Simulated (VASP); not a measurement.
# BaGa2B2O6 (C2/m) in VASP: single point with PBE

Aim: the single point of BaGa2B2O6 with PBE.

Program: VASP 6.6.1. These are calculated values, not measurements. Logs are shortened: lines on timing, memory, paths and dates and some standing lists are left out, and cuts for length are marked.

### Step 1. The cell of the first run

It takes space group C2/m (No. 12, monoclinic). Conventional cell: a = 9.054 Å, b = 5.104 Å, c = 6.234 Å, α = 90.00°, β = 119.38°, γ = 90.00°. O (site symmetry m) has 1 B at 1.28 Å within 1.7 Å. Within 1.8 Å of O (site symmetry 1) lie 1 B at 1.31 Å. Within 3.8 Å of Ga (site symmetry m) lie 12 O at 2.59 to 3.54 Å and 6 B at 3.00 to 3.66 Å and 4 Ba at 3.36 to 3.72 Å and 3 Ga at 3.36 to 3.71 Å. Within 1.7 Å of B (site symmetry m) lie 3 O at 1.28 to 1.31 Å. Ba (site symmetry 2/m) has 6 O at 2.17 to 2.20 Å within 2.9 Å.

### Step 2. Single point, PBE

Input file INCAR:

```
SYSTEM = BaGa2B2O6
  ALGO = Normal
  EDIFF = 1E-6
  ENCUT = 600
  GGA = PE
  GGA_COMPAT = .FALSE.
  ISIF = 2
  ISMEAR = -5
  LASPH = .TRUE.
  LCHARG = .FALSE.
  LREAL = .FALSE.
  LWAVE = .FALSE.
  NBANDS = 50
  NELM = 120
  PREC = Accurate
  SIGMA = 0.1
```

Input file KPOINTS:

```
k-points
0
G
  5 5 5
  0 0 0
```

Input file POSCAR:

```
BaGa2B2O6
1.0
    0.0000000000      5.1039310000      0.0000000000
    4.5270140000     -2.5519660000      0.0000000000
   -1.4684800000      2.5519660000     -5.4324550000
O Ga B Ba
6 2 2 1
Direct
    0.2780000000      0.3780000000      0.8220000000
    0.7220000000      0.6220000000      0.1780000000
    0.2970000000      0.7617000000      0.7257000000
    0.2610000000      0.2383000000      0.2743000000
    0.7030000000      0.2383000000      0.2743000000
    0.7390000000      0.7617000000      0.7257000000
    0.2111700000      0.7391900000      0.3168500000
    0.7888300000      0.2608100000      0.6831500000
    0.4370000000      0.6260000000      0.7520000000
    0.5630000000      0.3740000000      0.2480000000
    0.0000000000      0.0000000000      0.0000000000
```

Potentials or basis: VASP PAW PBE potentials, release 64 (O, Ga_d, B, Ba_sv).

On the command line:

```bash
> cat potpaw_PBE.64/O/POTCAR potpaw_PBE.64/Ga_d/POTCAR potpaw_PBE.64/B/POTCAR potpaw_PBE.64/Ba_sv/POTCAR > POTCAR
> mpirun -np 1 vasp_std > vasp.out
```

OUTCAR:

```text
SYSTEM = BaGa2B2O6
   EDIFF = 1E-6
   ENCUT = 600
   GGA = PE
   ISIF = 2
   ISMEAR = -5
   LASPH = .TRUE.
   LREAL = .FALSE.
   NELM = 120
   PREC = Accurate

 ion  position               nearest neighbor table
   1  0.278  0.378  0.822-   9 1.28  11 2.20
   2  0.722  0.622  0.178-  10 1.28  11 2.20
   3  0.297  0.762  0.726-   9 1.31  11 2.17
   4  0.261  0.238  0.274-  10 1.31  11 2.17
   5  0.703  0.238  0.274-  10 1.31  11 2.17
   6  0.739  0.762  0.726-   9 1.31  11 2.17
   7  0.211  0.739  0.317-  11 3.36  11 3.49  11 3.49  11 3.72
   8  0.789  0.261  0.683-  11 3.36  11 3.49  11 3.49  11 3.72
   9  0.437  0.626  0.752-   1 1.28   6 1.31   3 1.31  11 3.18  11 3.18
  10  0.563  0.374  0.248-   2 1.28   4 1.31   5 1.31  11 3.18  11 3.18
  11  0.000  0.000  0.000-   3 2.17   5 2.17   4 2.17   6 2.17   1 2.20   2 2.20  10 3.18   9 3.18
                            10 3.18   9 3.18   8 3.36   7 3.36   7 3.49   8 3.49   8 3.49   7 3.49

  LATTYP: Found a base centered monoclinic cell.
 ALAT       =     9.0540280000
 B/A-ratio  =     0.5637193744
 C/A-ratio  =     0.6885638110
 COS(beta)  =    -0.4905997084

  Lattice vectors:

 A1 = (  -4.5270140000,  -2.5519650000,   0.0000000000)
 A2 = (  -4.5270140000,   2.5519660000,   0.0000000000)
 A3 = (   3.0585340000,   0.0000000000,  -5.4324550000)

Analysis of symmetry for initial positions (statically):
=====================================================================
 Subroutine PRICEL returns:
 Original cell was already a primitive cell.

 Routine SETGRP: Setting up the symmetry group for a
 base centered monoclinic supercell.

 Subroutine GETGRP returns: Found  4 space group operations
 (whereof  4 operations were pure point group operations)
 out of a pool of  4 trial point group operations.

The static configuration has the point symmetry C_2h.

Analysis of symmetry for dynamics (positions and initial velocities):
=====================================================================
 Subroutine PRICEL returns:
 Original cell was already a primitive cell.

 Routine SETGRP: Setting up the symmetry group for a
 base centered monoclinic supercell.

 Subroutine GETGRP returns: Found  4 space group operations
 (whereof  4 operations were pure point group operations)
 out of a pool of  4 trial point group operations.

The dynamic configuration has the point symmetry C_2h.

 Subroutine INISYM returns: Found  4 space group operations
 (whereof  4 operations are pure point group operations),
 and found     1 'primitive' translations

----------------------------------------------------------------------------------------

                                     Primitive cell

  volume of cell :     125.5200

  direct lattice vectors                    reciprocal lattice vectors
     0.000000000  5.103931000  0.000000000     0.110448101  0.195927414  0.062183538
     4.527014000 -2.551966000  0.000000000     0.220896158  0.000000000 -0.059711786
    -1.468480000  2.551966000 -5.432455000     0.000000000  0.000000000 -0.184078837

  length of vectors
     5.103931000  5.196766901  6.179039675     0.233351937  0.228824409  0.184078837

  position of ions in fractional coordinates (direct lattice)
     0.278000000  0.378000000  0.822000000
     0.722000000  0.622000000  0.178000000
     0.297000000  0.761700000  0.725700000
     0.261000000  0.238300000  0.274300000
     0.703000000  0.238300000  0.274300000
     0.739000000  0.761700000  0.725700000
     0.211170000  0.739190000  0.316850000
     0.788830000  0.260810000  0.683150000
     0.437000000  0.626000000  0.752000000
     0.563000000  0.374000000  0.248000000
     0.000000000  0.000000000  0.000000000

  ion indices of the primitive-cell ions
   primitive index   ion index
                 1           1
                 2           2
                 3           3
                 4           4
                 5           5
                 6           6
                 7           7
                 8           8
                 9           9
                10          10
                11          11

----------------------------------------------------------------------------------------

 KPOINTS: k-points

Automatic generation of k-mesh.
 Grid dimensions read from file:
 generate k-points for:    5    5    5

 Generating k-lattice:

  Cartesian coordinates                     Fractional coordinates (reciprocal lattice)
     0.022089620  0.039185483  0.012436708     0.200000000  0.000000000  0.000000000
     0.044179232  0.000000000 -0.011942357     0.000000000  0.200000000 -0.000000000
     0.000000000  0.000000000 -0.036815767     0.000000000  0.000000000  0.200000000

  Length of vectors
     0.046670387  0.045764882  0.036815767

  Shift w.r.t. Gamma in fractional coordinates (k-lattice)
     0.000000000  0.000000000  0.000000000

 TETIRR: Found    189 inequivalent tetrahedra from      750

 Subroutine IBZKPT returns following result:
 ===========================================

 Found     39 irreducible k-points:

 Following reciprocal coordinates:
            Coordinates               Weight
  0.000000  0.000000  0.000000      1.000000
  0.200000 -0.000000  0.000000      4.000000
  0.400000  0.000000 -0.000000      4.000000
  0.000000  0.200000  0.000000      2.000000
  0.200000  0.200000 -0.000000      4.000000
  0.400000  0.200000 -0.000000      4.000000
[... 16 lines left out ...]
 -0.400000  0.400000  0.200000      4.000000
 -0.200000  0.400000  0.200000      4.000000
 [... further k-points ...]
   k-points           NKPTS =     39   k-points in BZ     NKDIM =     39   number of bands    NBANDS=     50
   number of dos      NEDOS =    301   number of ions     NIONS =     11
   total plane-waves  NPLWV =  88200
   dimension x,y,z NGX =    42 NGY =   42 NGZ =   50
   dimension x,y,z NGXF=    84 NGYF=   84 NGZF=  100
   ions per type =               6   2   2   1
   NGX,Y,Z   is equivalent  to a cutoff of  13.68, 13.44, 13.45 a.u.
   NGXF,Y,Z  is equivalent  to a cutoff of  27.36, 26.87, 26.90 a.u.
 SYSTEM =  BaGa2B2O6
   PREC   = accura    normal or accurate (medium, high low for compatibility)
   ISTART =      0    job   : 0-new  1-cont  2-samecut
   ICHARG =      2    charge: 1-file 2-atom 10-const
   ISPIN  =      1    spin polarized calculation?
   LNONCOLLINEAR =      F non collinear calculations
   LSORBIT =      F    spin-orbit coupling
   LASPH  =      T    aspherical Exc in radial PAW
   ENCUT  =  600.0 eV  44.10 Ry    6.64 a.u.  10.19 10.38 12.34*2*pi/ulx,y,z
   NELM   =    120;   NELMIN=  2; NELMDL= -5     # of ELM steps
   EDIFF  = 0.1E-05   stopping-criterion for ELM
   LREAL  =      F    real-space projection
   EDIFFG = 0.1E-04   stopping-criterion for IOM
   NSW    =      0    number of steps for IOM
   IBRION =     -1    ionic relax: 0-MD 1-quasi-New 2-CG
   NFREE  =      0    steps in history (QN), initial steepest desc. (CG)
   ISIF   =      2    stress and relaxation
   ISYM   =      2    0-nonsym 1-usesym 2-fastsym
   POTIM  = 0.5000    time-step for ionic-motion
   TEBEG  =    0.0;   TEEND  =   0.0 temperature during run
   PSTRESS=    0.0 pullay stress
   NELECT =      78.0000    total number of electrons
   NUPDOWN=      -1.0000    fix difference up-down
   EMIN   =  10.00;   EMAX   =-10.00  energy-range for DOS
   EFERMI =   0.00;   METHOD = LEGACY
   ISMEAR =    -5;   SIGMA  =   0.10  broadening in eV -4-tet -1-fermi 0-gaus
   EFERMI_NEDOS =   21; number of points for ismear=-14 and -15
   IALGO  =     38    algorithm
   IMIX   =      4    mixing-type and parameters
     AMIX     =   0.40;   BMIX     =  1.00
     AMIX_MAG =   1.60;   BMIX_MAG =  1.00
  volume/ion in A,a.u.               =      11.41        77.00
  Fermi-wavevector in a.u.,A,eV,Ry     =   1.397018  2.639982 26.553950  1.951660
  Thomas-Fermi vector in A             =   2.520316
   LORBIT       =      0    0 simple, 1 ext, 2 COOP (PROOUT), +10 PAW based schemes
   GGA     = PE    functional components
   LHFCALC =     F    Hartree Fock is set to
   AEXX    =    0.0000 exact exchange contribution
   IVDW    =     0    specifies the selected vdW correction
   LEPSILON=     F    determine dielectric tensor
   LRPA    =     F    only Hartree local field effects (RPA)
 non-spin polarized calculation
 Fermi weights with tetrahedron method with Bloechl corrections
  energy-cutoff  :      600.00
  volume of cell :      125.52
 maximum number of plane-waves:      4216
 NGX is ok and might be reduce to    42

 number of electron      77.9999996 magnetization

 Free energy of the ion-electron system (eV)
  ---------------------------------------------------
  ext. energy  EPLUGINS =         0.00000000
  ---------------------------------------------------
  free energy    TOTEN  =       -61.95876116 eV

  energy without entropy =      -61.95876116  energy(sigma->0) =      -61.95876116

 E-fermi :   3.3288     XC(G=0): -10.8544

 val. band max:        3.3542189831   @ k =  -0.4000   0.0000   0.2000
 cond. band min:       3.3300125353   @ k =  -0.2000   0.4000   0.0000
 fundamental gap:     -0.0242064478
 Fermi energy:         3.3288412778

 k-point     1 :       0.0000    0.0000    0.0000
  band No.  band energies     occupation
      1     -21.0815      2.00000
      2     -16.9505      2.00000
      3     -16.3492      2.00000
      4     -15.5623      2.00000
      5     -15.2959      2.00000
      6     -15.1837      2.00000
[... 42 lines left out ...]
     49      11.2327      0.00000
     50      12.1832      0.00000

 k-point     2 :       0.2000   -0.0000    0.0000
  band No.  band energies     occupation
      1     -21.0444      2.00000
      2     -16.9004      2.00000
      3     -16.6961      2.00000
      4     -15.4102      2.00000
      5     -15.2883      2.00000
      6     -15.1135      2.00000
[... 1158 lines left out ...]
 k-point    24 :      -0.2000    0.4000    0.2000
  band No.  band energies     occupation
      1     -20.9905      2.00000
      2     -17.0939      2.00000
      3     -16.7102      2.00000
      4     -15.4929      2.00000
      5     -15.3713      2.00000
      6     -15.2246      2.00000
[... 42 lines left out ...]
     49      12.2218      0.00000
     50      12.7437      0.00000

 [... further k-points ...]

------------------------ aborting loop because EDIFF is reached ----------------------------------------

  FORCE on cell =-STRESS in cart. coord.  units (eV):
  Direction    XX          YY          ZZ          XY          YZ          ZX
  --------------------------------------------------------------------------------------
  -------------------------------------------------------------------------------------
  Total       42.0577903     36.8835999     30.7625420     -0.0000048     -0.0000023      3.2741708
  in kB      536.8392543    470.7942119    392.6630473     -0.0000619     -0.0000290     41.7925759
  external PRESSURE =     466.7655045 kB  Pullay stress =       0.0000000 kB

 VOLUME and BASIS-vectors are now :
 -----------------------------------------------------------------------------
  energy-cutoff  :      600.00
  volume of cell :      125.52
      direct lattice vectors                 reciprocal lattice vectors
     0.000000000  5.103931000  0.000000000     0.110448101  0.195927414  0.062183538
     4.527014000 -2.551966000  0.000000000     0.220896158  0.000000000 -0.059711786
    -1.468480000  2.551966000 -5.432455000     0.000000000  0.000000000 -0.184078837

 POSITION                                       TOTAL-FORCE (eV/Angst)
 -----------------------------------------------------------------------------------
      0.50412      2.55197     -4.46548        -0.706918      0.000000      0.622485
      2.55441      2.55197     -0.96698         0.706918     -0.000000     -0.622485
      2.38255      1.42400     -3.94233         0.726878     -0.318059      4.388145
      0.67598      1.42400     -1.49012        -0.726878     -0.318058     -4.388145
      0.67598      3.67993     -1.49012        -0.726878      0.318059     -4.388145
      2.38255      3.67993     -3.94233         0.726878      0.318058      4.388145
      2.88104     -0.00000     -1.72127        -0.097509      0.000000     -0.371730
      0.17750      5.10393     -3.71118         0.097509     -0.000000      0.371730
      1.72961      2.55197     -4.08521         0.738481     -0.000000      0.710400
      1.32892      2.55197     -1.34725        -0.738481      0.000000     -0.710400
      0.00000      0.00000      0.00000         0.000000      0.000000      0.000000
 -----------------------------------------------------------------------------------
    total drift:                               -0.000000      0.000000     -0.000000

  FREE ENERGIE OF THE ION-ELECTRON SYSTEM (eV)
  ---------------------------------------------------
  free  energy   TOTEN  =       -61.9587611575 eV

  energy  without entropy=      -61.9587611575  energy(sigma->0) =      -61.95876116
```

Wall time 13 min (1 thread of Intel Xeon 8259CL, shared host); peak memory 0.46 GiB.

Results:

* Free energy: -61.9588 eV
* Pressure: 46.7 GPa
* Largest force: 4.459 eV/Å
* Band gap on the k mesh: zero (bands 39 and 40 overlap by 0.76 eV)

Forces in eV/Å, atoms in the order of the input:
```
O   -0.707  0.000  0.622
O    0.707  0.000 -0.622
O    0.727 -0.318  4.388
O   -0.727 -0.318 -4.388
O   -0.727  0.318 -4.388
O    0.727  0.318  4.388
Ga  -0.098  0.000 -0.372
Ga   0.098  0.000  0.372
B    0.738  0.000  0.710
B   -0.738  0.000 -0.710
Ba   0.000  0.000  0.000
```

Levels at points of the mesh, in eV from the Fermi level:
```tsv
k point	band 35	band 36	band 37	band 38	band 39	band 40	band 41	band 42	band 43	band 44
(0.00, 0.00, 0.00)	-1.87	-1.46	-1.05	-0.81	-0.59	-0.40	4.15	5.66	5.66	5.89
```

Caveat: the stress differs along the axes, from 39 to 54 GPa; spin-orbit coupling is left out, which moves the levels of the heavy elements; forces of over 1 eV/Å act on the atoms, so gaps and moduli don't describe the material at rest; tetrahedron occupations give inexact forces and stress in metals.
